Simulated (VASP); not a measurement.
Wanted: the native input for a VASP 6.6.1 run.

```yaml
Task: electric field gradients
Functional: LDA
Potentials_or_basis: VASP PAW LDA potentials, release 64 (Re)
Cutoff: 520 eV
k_mesh: 14 × 14 × 8
Occupations: fermi-dirac, width 0.05 eV
Spin: no spin polarisation
Dipole_correction: no
Further_INCAR_settings: ALGO = Normal; EDIFF = 1e-08; NBANDS = 14
```

The structure of Re lies in POSCAR:

```
Re
1.0
    2.5508430510      0.0000000000      0.0000000000
   -1.2754215255      2.2090948832      0.0000000000
    0.0000000000      0.0000000000      4.1620000000
Re
2
Direct
    0.3333333333      0.6666666667      0.2500000000
    0.6666666667      0.3333333333      0.7500000000
```

This cell differs from its parent crystal: equal xx and yy strain of -2 %.

These files were run (other wordings do the same):

INCAR

```
  ALGO = Normal
  EDIFF = 1E-8
  ENCUT = 520
  GGA_COMPAT = False
  ISIF = 2
  ISMEAR = -1
  LASPH = True
  LCHARG = False
  LEFG = True
  LREAL = False
  LWAVE = False
  NBANDS = 14
  NELM = 120
  PREC = Accurate
  SIGMA = 0.05
```

KPOINTS

```
k-points
0
Gamma
  14 14 8
```

Potentials or basis: VASP PAW LDA potentials, release 64 (Re).

Run with:

```bash
$ cat potpaw_LDA.64/Re/POTCAR > POTCAR
$ mpirun -np 1 vasp_std > vasp.out
```

It gave:

```json
{"Pressure": "131.5 GPa", "Band gap on the k mesh": "zero (bands 7 and 8 overlap by 4.56 eV)", "Largest electric field gradient by atom": "Re -60.9 V/Å²"}
```

Caveat: the cell differs from its parent crystal (equal xx and yy strain of -2 %); the stress differs along the axes, from 125 to 135 GPa; without QUAD_EFG the Cq values of the log hold for a quadrupole moment of 1 mb, not for the nuclei; spin-orbit coupling is left out, which moves the levels of the heavy elements.

Wall time 31 s on 1 thread of Intel(R) Xeon(R) Processor (Emerald Rapids), on a shared host, peak memory 0.15 GiB.
